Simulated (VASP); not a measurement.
# FeSi2 (P4/mmm) in VASP: further runs, part 2 of 2

VASP 6.6.1. The steps go on from the part before.

### 3 Relaxation of cell and atoms, PBEsol, target pressure 25 GPa, at which the enthalpy is minimised

This run uses another cell than the first one, of 10.97 Å³/atom.

INCAR reads:

```
PREC = Accurate ; ENCUT = 600
EDIFF = 1E-6 ; ISMEAR = 0
SIGMA = 0.1 ; LREAL = F
LASPH = T ; NELM = 80
ALGO = Normal ; ISIF = 3
LWAVE = F ; LCHARG = F
GGA = PS ; IBRION = 2
NSW = 70 ; EDIFFG = -0.008
PSTRESS = 250.0
```

KPOINTS reads:

```
regular mesh
0
Gamma
  16 16 8
```

POSCAR reads:

```
FeSi2
1.0
    2.5774417675      0.0000000000      0.0000000000
    0.0000000000      2.5774417675      0.0000000000
    0.0000000000      0.0000000000      4.9551341012
Fe Si
1 2
Direct
    0.0000000000      0.0000000000      0.0000000000
    0.5000000000      0.5000000000      0.2735486169
    0.5000000000      0.5000000000      0.7264513831
```

Potentials or basis: VASP PAW PBE potentials, release 64 (Fe, Si).

Command:

```console
cat potpaw_PBE.64/Fe/POTCAR potpaw_PBE.64/Si/POTCAR > POTCAR
mpirun -np 1 vasp_std > vasp.out
```

OUTCAR:

```text
PREC = Accurate
   ENCUT = 600
   EDIFF = 1E-6
   ISMEAR = 0
   LREAL = F
   LASPH = T
   NELM = 80
   ISIF = 3
   GGA = PS
   IBRION = 2
   NSW = 70
   EDIFFG = -0.008
   PSTRESS = 250.0

 ion  position               nearest neighbor table
   1  0.000  0.000  0.000-   2 2.27   3 2.27   2 2.27   3 2.27   2 2.27   3 2.27   2 2.27   3 2.27

   2  0.500  0.500  0.274-   3 2.24   1 2.27   1 2.27   1 2.27   1 2.27   3 2.71
   3  0.500  0.500  0.726-   2 2.24   1 2.27   1 2.27   1 2.27   1 2.27   2 2.71

  LATTYP: Found a simple tetragonal cell.
 ALAT       =     2.5774417675
 C/A-ratio  =     1.9225008936

  Lattice vectors:

 A1 = (   2.5774417675,   0.0000000000,   0.0000000000)
 A2 = (   0.0000000000,   2.5774417675,   0.0000000000)
 A3 = (   0.0000000000,   0.0000000000,   4.9551341012)

[... 393 lines left out ...]
  band No.  band energies     occupation
      1      -3.4581      2.00000
      2       1.6883      2.00000
      3       2.6758      2.00000
      4       7.3205      2.00000
      5       9.3666      2.00000
      6       9.7661      2.00000
      7       9.7661      2.00000
      8      10.8387      2.00000
      9      16.7237      0.00000
     10      16.7237      0.00000
     11      18.1890      0.00000
     12      18.6608      0.00000
[... 331 lines left out ...]
 k-point    24 :       0.5000    0.1250    0.0000
  band No.  band energies     occupation
      1       1.3357      2.00000
      2       3.0602      2.00000
      3       4.1988      2.00000
      4       6.5342      2.00000
      5       7.0351      2.00000
      6       8.0420      2.00000
      7       9.3730      2.00000
      8      10.5345      2.00000
      9      11.4654      0.28503
     10      13.3370      0.00000
     11      13.9117      0.00000
     12      17.2139      0.00000

 [... further k-points ...]

------------------------ aborting loop because EDIFF is reached ----------------------------------------

  FORCE on cell =-STRESS in cart. coord.  units (eV):
  Direction    XX          YY          ZZ          XY          YZ          ZX
  --------------------------------------------------------------------------------------
  -------------------------------------------------------------------------------------
  Total        5.1569843      5.1569843      5.1800357      0.0000000      0.0000000      0.0000000
  in kB      249.6511969    249.6511969    250.7671252      0.0000000      0.0000000      0.0000000
  external PRESSURE =       0.0231730 kB  Pullay stress =     250.0000000 kB
[... 22 lines left out ...]
  energy  without entropy=      -21.6956380432  energy(sigma->0) =      -21.69801048

  enthalpy is  TOTEN    =       -16.5361934970 eV   P V=        5.1641894202

 reached required accuracy - stopping structural energy minimisation
```

OSZICAR:

```text
N       E                     dE             d eps       ncg     rms          rms(c)
DAV:   1     0.774589430379E+02    0.77459E+02   -0.80772E+03  5424   0.156E+03
DAV:   2    -0.183201945404E+02   -0.95779E+02   -0.87538E+02  5412   0.271E+02
DAV:   3    -0.232662393378E+02   -0.49460E+01   -0.47023E+01  7096   0.698E+01
[... 69 lines left out ...]
DAV:   1    -0.217002996297E+02    0.16680E-03   -0.70950E-07  2932   0.133E-02    0.214E-03
DAV:   2    -0.217002998065E+02   -0.17677E-06   -0.14125E-06  4396   0.233E-02
  10 F= -.16536193E+02 E0= -.16533822E+02  d E =0.421579E-06
       N       E                     dE             d eps       ncg     rms          rms(c)
DAV:   1    -0.217003829195E+02   -0.83290E-04   -0.26989E-07  2724   0.893E-03    0.124E-03
DAV:   2    -0.217003829172E+02    0.22612E-08   -0.26448E-07  2760   0.130E-02
  11 F= -.16536193E+02 E0= -.16533821E+02  d E =0.417625E-06
```

Run time: 11 min. Hardware: 1 thread of Intel Xeon 8259CL, shared host; peak memory 0.26 GiB.

Results:

```yaml
Free_energy: -21.7004 eV
Relaxed_volume: 11.03 Å³/atom
Relaxed_cell: a = 2.577 Å, b = 2.577 Å, c = 4.985 Å, α = 90.00°, β = 90.00°, γ = 90.00°
Space_group_after_relaxing_to_0.1_Å: P4/mmm (No. 123)
Energy_change_on_relaxing_the_run_minimises_the_enthalpy: -10.7 meV/atom
Ionic_steps: 11
Pressure_after_relaxing: 25.0 GPa
Largest_force_after_relaxing: 0.004 eV/Å
Band_gap_on_the_k_mesh: zero (bands 8 and 9 overlap by 0.62 eV)
```

Forces in eV/Å, atoms in the order of the input:
```
Fe   0.000  0.000  0.000
Si   0.000  0.000 -0.004
Si   0.000  0.000  0.004
```

The path:
```
step  energy change (eV)  largest force (eV/Å)  pressure (GPa)  volume (Å³)
   1              0.0000                0.2788           27.25        32.92
   2             -0.1080                0.3367           19.72        33.66
   3             -0.0453                0.0434           24.45        33.18
   4             -0.0294                0.0202           25.12        33.08
   5             -0.0323                0.0092           25.01        33.10
   6             -0.0326                0.0071           24.87        33.10
   7             -0.0282                0.0160           25.30        33.07
   8             -0.0318                0.0040           25.08        33.09
   9             -0.0320                0.0039           24.85        33.10
  10             -0.0319                0.0046           25.17        33.10
  11             -0.0320                0.0044           25.00        33.10
```

Final structure:
```cif
data_structure
_symmetry_space_group_name_H-M 'P 1'
_symmetry_Int_Tables_number 1
_cell_length_a 2.5768
_cell_length_b 2.5768
_cell_length_c 4.9846
_cell_angle_alpha 90.000
_cell_angle_beta 90.000
_cell_angle_gamma 90.000
_cell_volume 33.10
loop_
_atom_site_label
_atom_site_type_symbol
_atom_site_fract_x
_atom_site_fract_y
_atom_site_fract_z
_atom_site_occupancy
Fe1 Fe 0.00000 0.00000 0.00000 1
Si1 Si 0.50000 0.50000 0.27500 1
Si2 Si 0.50000 0.50000 0.72500 1
```

Caveat: the cell is relaxed towards a set pressure, so the run minimises the enthalpy, not the energy; the PAW data sets were made with another functional, which shifts forces and pressure a little; the run has no spin polarisation.
